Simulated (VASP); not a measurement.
Write the native input for VASP 6.6.1 that does the following.

- Task: single point
- Functional: r2SCAN
- Dispersion: D3(BJ)
- Potentials or basis: VASP PAW PBE potentials, release 64 (Ti_sv, Te)
- Cutoff: 520 eV
- k mesh: 8 × 8 × 4
- Occupations: gaussian, width 0.05 eV
- Spin: no spin polarisation
- Dipole correction: no
- Further INCAR settings: ALGO = Normal; EDIFF = 1e-07; NBANDS = 19

TiTe2:

```
Ti Te
1.0
     3.82159    0.00000    0.00000
    -1.91080    3.30960    0.00000
     0.00000    0.00000    6.70457
Ti Te
1 2
Direct
  0.00000 0.00000 0.00000
  0.33333 0.66667 0.25090
  0.66667 0.33333 0.74910
```

One way to write it, as run:

POSCAR

```
TiTe2
1.0
    3.8215938466      0.0000000000      0.0000000000
   -1.9107969233      3.3095973541      0.0000000000
    0.0000000000      0.0000000000      6.7045725242
Ti Te
1 2
Direct
    0.0000000000      0.0000000000      0.0000000000
    0.3333333333      0.6666666667      0.2509040135
    0.6666666667      0.3333333333      0.7490959865
```

INCAR.step1

```
PREC = Accurate
ENCUT = 520
ISMEAR = 0
SIGMA = 0.05
LREAL = F
LASPH = T
NELM = 80
NBANDS = 19
GGA = PE
ALGO = Normal
EDIFF = 1E-4
LWAVE = T
LCHARG = F
```

INCAR.step2

```
PREC = Accurate
ENCUT = 520
EDIFF = 1E-7
ISMEAR = 0
SIGMA = 0.05
LREAL = F
LASPH = T
NELM = 80
ALGO = Normal
ISIF = 2
LWAVE = F
LCHARG = F
METAGGA = R2SCAN
LMIXTAU = T
IVDW = 12
VDW_S6 = 1.0
VDW_S8 = 0.78981345
VDW_A1 = 0.49484001
VDW_A2 = 5.73083694
NBANDS = 19
ISTART = 1
```

KPOINTS

```
Automatic mesh
0
Gamma
  8 8 4
```

Potentials or basis: VASP PAW PBE potentials, release 64 (Ti_sv, Te).

The run is started by

```console
$ cat potpaw_PBE.64/Ti_sv/POTCAR potpaw_PBE.64/Te/POTCAR > POTCAR
$ cp INCAR.step1 INCAR
$ mpirun -np 1 vasp_std > vasp.out
$ cp INCAR.step2 INCAR
$ mpirun -np 1 vasp_std > vasp.out
```

Results of the run:

| Property | Result |
| --- | --- |
| Pressure | -1.2 GPa |
| Largest force | 0.014 eV/Å |
| Band gap on the k mesh | zero (bands 12 and 13 overlap by 0.51 eV) |
| Dispersion energy per atom | -0.217 eV |

Caveat: three body term missing; the PAW data sets were made with another functional, which shifts forces and pressure a little; spin-orbit coupling is left out, which moves the levels of the heavy elements.

Wall time 2.2 min on 1 thread of Intel(R) Xeon(R) Platinum 8488C (Sapphire Rapids), on a shared host, peak memory 0.23 GiB.
